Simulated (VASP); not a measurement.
# Zn (P6_3/mmc) in VASP: a series of runs

Zn is run at these levels: PBE; tasks: single point.

Everything below comes from runs of VASP 6.6.1. Logs are shortened: lines on timing, memory, paths and dates and some standing lists are left out, and cuts for length are marked.

**1. The cell of the first run**

The structure is hexagonal, space group P6_3/mmc (No. 194). The conventional cell has a = 2.610 Å, b = 2.610 Å, c = 4.846 Å, α = 90.00°, β = 90.00°, γ = 120.00°. Zn (site symmetry -6m2) has 12 Zn at 2.61 to 2.85 Å within 3.4 Å.

**2. Single point, PBE (14.30 Å³/atom)**

INCAR reads:

```
PREC = Accurate ; ENCUT = 520
EDIFF = 1E-6 ; ISMEAR = -1
SIGMA = 0.03 ; LREAL = False
LASPH = True ; NELM = 80
ALGO = Normal ; ISIF = 2
LWAVE = False ; LCHARG = False
GGA = PE ; NBANDS = 19
```

KPOINTS reads:

```
Automatic mesh
0
Gamma
  18 18 8
```

POSCAR reads:

```
Zn
1.0
    2.6103991554      0.0000000000      0.0000000000
   -1.3051995777      2.2606719826      0.0000000000
    0.0000000000      0.0000000000      4.8457186040
Zn
2
Direct
    0.3333333333      0.6666666667      0.2500000000
    0.6666666667      0.3333333333      0.7500000000
```

Potentials or basis: VASP PAW PBE potentials, release 64 (Zn).

Run with:

```
$ cat potpaw_PBE.64/Zn/POTCAR > POTCAR
$ mpirun -np 1 vasp_std > vasp.out
```

OUTCAR:

```text
PREC = Accurate
   ENCUT = 520
   EDIFF = 1E-6
   ISMEAR = -1
   LREAL = False
   LASPH = True
   NELM = 80
   ISIF = 2
   GGA = PE

 ion  position               nearest neighbor table
   1  0.333  0.667  0.250-   2 2.85   2 2.85   2 2.85   2 2.85   2 2.85   2 2.85
   2  0.667  0.333  0.750-   1 2.85   1 2.85   1 2.85   1 2.85   1 2.85   1 2.85

  LATTYP: Found a hexagonal cell.
 ALAT       =     2.6103991554
 C/A-ratio  =     1.8563132745

  Lattice vectors:

 A1 = (   2.6103991554,   0.0000000000,   0.0000000000)
 A2 = (  -1.3051995777,   2.2606719826,   0.0000000000)
 A3 = (   0.0000000000,   0.0000000000,   4.8457186040)

Analysis of symmetry for initial positions (statically):
=====================================================================
 Subroutine PRICEL returns:
 Original cell was already a primitive cell.

 Routine SETGRP: Setting up the symmetry group for a
 hexagonal supercell.

 Subroutine GETGRP returns: Found 24 space group operations
 (whereof 12 operations were pure point group operations)
 out of a pool of 24 trial point group operations.

The static configuration has the point symmetry D_3d.
 The point group associated with its full space group is D_6h.

Analysis of symmetry for dynamics (positions and initial velocities):
=====================================================================
 Subroutine PRICEL returns:
 Original cell was already a primitive cell.

 Routine SETGRP: Setting up the symmetry group for a
 hexagonal supercell.

 Subroutine GETGRP returns: Found 24 space group operations
 (whereof 12 operations were pure point group operations)
 out of a pool of 24 trial point group operations.

The dynamic configuration has the point symmetry D_3d.
 The point group associated with its full space group is D_6h.

 Subroutine INISYM returns: Found 24 space group operations
 (whereof 12 operations are pure point group operations),
 and found     1 'primitive' translations

----------------------------------------------------------------------------------------

                                     Primitive cell

  volume of cell :      28.5958

  direct lattice vectors                    reciprocal lattice vectors
     2.610399155  0.000000000  0.000000000     0.383083176  0.221173175  0.000000000
    -1.305199578  2.260671983  0.000000000     0.000000000  0.442346350  0.000000000
     0.000000000  0.000000000  4.845718604     0.000000000  0.000000000  0.206367741

  length of vectors
     2.610399155  2.610399155  4.845718604     0.442346350  0.442346350  0.206367741

  position of ions in fractional coordinates (direct lattice)
     0.333333333  0.666666667  0.250000000
     0.666666667  0.333333333  0.750000000

  ion indices of the primitive-cell ions
   primitive index   ion index
                 1           1
                 2           2

----------------------------------------------------------------------------------------

 KPOINTS: Automatic mesh

Automatic generation of k-mesh.
 Grid dimensions read from file:
 generate k-points for:   18   18    8

 Generating k-lattice:

  Cartesian coordinates                     Fractional coordinates (reciprocal lattice)
     0.021282399  0.012287399  0.000000000     0.055555556 -0.000000000  0.000000000
     0.000000000  0.024574797  0.000000000     0.000000000  0.055555556  0.000000000
     0.000000000  0.000000000  0.025795968     0.000000000  0.000000000  0.125000000

  Length of vectors
     0.024574797  0.024574797  0.025795968

  Shift w.r.t. Gamma in fractional coordinates (k-lattice)
     0.000000000  0.000000000  0.000000000

 Subroutine IBZKPT returns following result:
 ===========================================

 Found    185 irreducible k-points:

 Following reciprocal coordinates:
            Coordinates               Weight
  0.000000  0.000000  0.000000      1.000000
  0.055556  0.000000  0.000000      6.000000
  0.111111  0.000000  0.000000      6.000000
  0.166667  0.000000  0.000000      6.000000
  0.222222  0.000000  0.000000      6.000000
  0.277778  0.000000  0.000000      6.000000
[... 16 lines left out ...]
  0.333333  0.111111  0.000000     12.000000
  0.388889  0.111111  0.000000     12.000000
 [... further k-points ...]
   k-points           NKPTS =    185   k-points in BZ     NKDIM =    185   number of bands    NBANDS=     19
   number of dos      NEDOS =    301   number of ions     NIONS =      2
   total plane-waves  NPLWV =  14400
   dimension x,y,z NGX =    20 NGY =   20 NGZ =   36
   dimension x,y,z NGXF=    40 NGYF=   40 NGZF=   72
   ions per type =               2
   NGX,Y,Z   is equivalent  to a cutoff of  12.74, 12.74, 12.35 a.u.
   NGXF,Y,Z  is equivalent  to a cutoff of  25.47, 25.47, 24.70 a.u.
 SYSTEM =  unknown system
   PREC   = accura    normal or accurate (medium, high low for compatibility)
   ISTART =      0    job   : 0-new  1-cont  2-samecut
   ICHARG =      2    charge: 1-file 2-atom 10-const
   ISPIN  =      1    spin polarized calculation?
   LNONCOLLINEAR =      F non collinear calculations
   LSORBIT =      F    spin-orbit coupling
   LASPH  =      T    aspherical Exc in radial PAW
   ENCUT  =  520.0 eV  38.22 Ry    6.18 a.u.   4.85  4.85  9.01*2*pi/ulx,y,z
   NELM   =     80;   NELMIN=  2; NELMDL= -5     # of ELM steps
   EDIFF  = 0.1E-05   stopping-criterion for ELM
   LREAL  =      F    real-space projection
   EDIFFG = 0.1E-04   stopping-criterion for IOM
   NSW    =      0    number of steps for IOM
   IBRION =     -1    ionic relax: 0-MD 1-quasi-New 2-CG
   NFREE  =      0    steps in history (QN), initial steepest desc. (CG)
   ISIF   =      2    stress and relaxation
   ISYM   =      2    0-nonsym 1-usesym 2-fastsym
   POTIM  = 0.5000    time-step for ionic-motion
   TEBEG  =    0.0;   TEEND  =   0.0 temperature during run
   PSTRESS=    0.0 pullay stress
   NELECT =      24.0000    total number of electrons
   NUPDOWN=      -1.0000    fix difference up-down
   EMIN   =  10.00;   EMAX   =-10.00  energy-range for DOS
   EFERMI =   0.00;   METHOD = LEGACY
   ISMEAR =    -1;   SIGMA  =   0.03  broadening in eV -4-tet -1-fermi 0-gaus
   EFERMI_NEDOS =   21; number of points for ismear=-14 and -15
   IALGO  =     38    algorithm
   IMIX   =      4    mixing-type and parameters
     AMIX     =   0.40;   BMIX     =  1.00
     AMIX_MAG =   1.60;   BMIX_MAG =  1.00
  volume/ion in A,a.u.               =      14.30        96.49
  Fermi-wavevector in a.u.,A,eV,Ry     =   1.544227  2.918165 32.444939  2.384636
  Thomas-Fermi vector in A             =   2.649777
   LORBIT       =      0    0 simple, 1 ext, 2 COOP (PROOUT), +10 PAW based schemes
   GGA     = PE    functional components
[... 5 lines left out ...]
 non-spin polarized calculation
  energy-cutoff  :      520.00
  volume of cell :       28.60
 maximum number of plane-waves:       786
 NGX is ok and might be reduce to    20

 number of electron      24.0000035 magnetization

 Free energy of the ion-electron system (eV)
  ---------------------------------------------------
  ext. energy  EPLUGINS =         0.00000000
  ---------------------------------------------------
  free energy    TOTEN  =        -2.18727891 eV

  energy without entropy =       -2.18588212  energy(sigma->0) =       -2.18658052

 E-fermi :   3.7226     XC(G=0): -11.8788

 val. band max:        3.7119714196   @ k =   0.3333   0.2778   0.0000
 cond. band min:       3.7656465123   @ k =   0.3333   0.3333   0.1250
 fundamental gap:      0.0536750926
 Fermi energy:         3.7226364550

 k-point     1 :       0.0000    0.0000    0.0000
  band No.  band energies     occupation
      1      -7.3391      2.00000
      2      -5.3382      2.00000
      3      -4.5446      2.00000
      4      -4.2877      2.00000
      5      -4.2877      2.00000
      6      -4.2310      2.00000
[... 11 lines left out ...]
     18      23.3239      0.00000
     19      23.4706      0.00000

 k-point     2 :       0.0556    0.0000    0.0000
  band No.  band energies     occupation
      1      -7.2434      2.00000
      2      -5.2939      2.00000
      3      -4.5339      2.00000
      4      -4.2982      2.00000
      5      -4.2637      2.00000
      6      -4.2425      2.00000
[... 11 lines left out ...]
     18      22.4266      0.00000
     19      24.4452      0.00000

 k-point     3 :       0.1111    0.0000    0.0000
  band No.  band energies     occupation
      1      -6.9599      2.00000
      2      -5.1726      2.00000
      3      -4.5098      2.00000
      4      -4.3220      2.00000
      5      -4.2661      2.00000
      6      -4.1941      2.00000
[... 11 lines left out ...]
     18      21.7435      0.00000
     19      23.6338      0.00000

 k-point     4 :       0.1667    0.0000    0.0000
  band No.  band energies     occupation
      1      -6.5031      2.00000
      2      -5.0143      2.00000
      3      -4.4918      2.00000
      4      -4.3546      2.00000
      5      -4.2458      2.00000
      6      -4.1462      2.00000
[... 11 lines left out ...]
     18      20.4710      0.00000
     19      21.3560      0.00000

 k-point     5 :       0.2222    0.0000    0.0000
  band No.  band energies     occupation
      1      -5.9189      2.00000
      2      -4.9026      2.00000
      3      -4.4513      2.00000
      4      -4.3763      2.00000
      5      -4.3482      2.00000
      6      -4.1239      2.00000
[... 11 lines left out ...]
     18      19.8660      0.00000
     19      20.0699      0.00000

 k-point     6 :       0.2778    0.0000    0.0000
  band No.  band energies     occupation
      1      -5.3632      2.00000
      2      -4.9002      2.00000
      3      -4.5275      2.00000
      4      -4.3782      2.00000
      5      -4.2677      2.00000
      6      -4.1090      2.00000
[... 11 lines left out ...]
     18      19.3553      0.00000
     19      20.7388      0.00000

 k-point     7 :       0.3333    0.0000    0.0000
  band No.  band energies     occupation
      1      -5.1034      2.00000
      2      -4.9502      2.00000
      3      -4.6699      2.00000
      4      -4.2852      2.00000
      5      -4.1874      2.00000
      6      -4.0671      2.00000
[... 11 lines left out ...]
     18      18.9575      0.00000
     19      20.9013      0.00000

 k-point     8 :       0.3889    0.0000    0.0000
  band No.  band energies     occupation
      1      -5.0770      2.00000
      2      -4.9920      2.00000
      3      -4.7712      2.00000
      4      -4.2507      2.00000
      5      -4.1983      2.00000
      6      -4.0989      2.00000
[... 256 lines left out ...]
 k-point    20 :       0.1667    0.1111    0.0000
  band No.  band energies     occupation
      1      -5.6686      2.00000
      2      -4.7927      2.00000
      3      -4.5320      2.00000
      4      -4.3892      2.00000
      5      -4.3793      2.00000
      6      -4.2341      2.00000
[... 11 lines left out ...]
     18      19.5044      0.00000
     19      20.0995      0.00000

 k-point    21 :       0.2222    0.1111    0.0000
  band No.  band energies     occupation
      1      -5.1361      2.00000
      2      -4.7906      2.00000
      3      -4.5415      2.00000
      4      -4.4352      2.00000
      5      -4.3592      2.00000
      6      -4.1878      2.00000
[... 11 lines left out ...]
     18      18.6918      0.00000
     19      19.5736      0.00000

 k-point    22 :       0.2778    0.1111    0.0000
  band No.  band energies     occupation
      1      -4.9274      2.00000
      2      -4.8442      2.00000
      3      -4.6629      2.00000
      4      -4.2755      2.00000
      5      -4.2378      2.00000
      6      -4.2155      2.00000
[... 11 lines left out ...]
     18      18.0200      0.00000
     19      19.0325      0.00000

 k-point    23 :       0.3333    0.1111    0.0000
  band No.  band energies     occupation
      1      -4.9528      2.00000
      2      -4.8707      2.00000
      3      -4.7493      2.00000
      4      -4.2726      2.00000
      5      -4.1903      2.00000
      6      -4.1148      2.00000
[... 11 lines left out ...]
     18      17.5184      0.00000
     19      18.6206      0.00000

 k-point    24 :       0.3889    0.1111    0.0000
  band No.  band energies     occupation
      1      -4.9950      2.00000
      2      -4.8940      2.00000
      3      -4.8006      2.00000
      4      -4.2916      2.00000
      5      -4.1561      2.00000
      6      -4.1351      2.00000
[... 11 lines left out ...]
     18      17.2085      0.00000
     19      18.3690      0.00000

 [... further k-points ...]
[... 5 lines left out ...]
  --------------------------------------------------------------------------------------
  -------------------------------------------------------------------------------------
  Total        0.9928446      0.9928446      0.8798868      0.0000000      0.0000000      0.0000000
  in kB       55.6274573     55.6274573     49.2986159      0.0000000      0.0000000      0.0000000
  external PRESSURE =      53.5178435 kB  Pullay stress =       0.0000000 kB

 VOLUME and BASIS-vectors are now :
 -----------------------------------------------------------------------------
  energy-cutoff  :      520.00
  volume of cell :       28.60
      direct lattice vectors                 reciprocal lattice vectors
     2.610399155  0.000000000  0.000000000     0.383083176  0.221173175  0.000000000
    -1.305199578  2.260671983  0.000000000     0.000000000  0.442346350  0.000000000
     0.000000000  0.000000000  4.845718604     0.000000000  0.000000000  0.206367741

 POSITION                                       TOTAL-FORCE (eV/Angst)
 -----------------------------------------------------------------------------------
     -0.00000      1.50711      1.21143        -0.000000      0.000000      0.000000
      1.30520      0.75356      3.63429         0.000000     -0.000000      0.000000
 -----------------------------------------------------------------------------------
    total drift:                               -0.000000      0.000000     -0.000000

  FREE ENERGIE OF THE ION-ELECTRON SYSTEM (eV)
  ---------------------------------------------------
  free  energy   TOTEN  =        -2.1872789108 eV

  energy  without entropy=       -2.1858821212  energy(sigma->0) =       -2.18658052
```

Wall time 63 s (1 thread of Intel Xeon Platinum 8259CL at 2.50GHz (Skylake/Cascade Lake), shared host); peak memory 0.2 GiB.

Results:

| Property | Result |
| --- | --- |
| Free energy | -2.1873 eV |
| Pressure | 5.4 GPa |
| Band gap on the k mesh | zero (bands 12 and 13 overlap by 4.65 eV) |

Stress tensor (GPa, compression positive):
```
5.56 0.00 0.00
0.00 5.56 0.00
0.00 0.00 4.93
```

Caveat: the cell stands under pressure.

[end of part 1 of 3]

The gap in the log of VASP goes by the Fermi energy; the results here count the filled bands.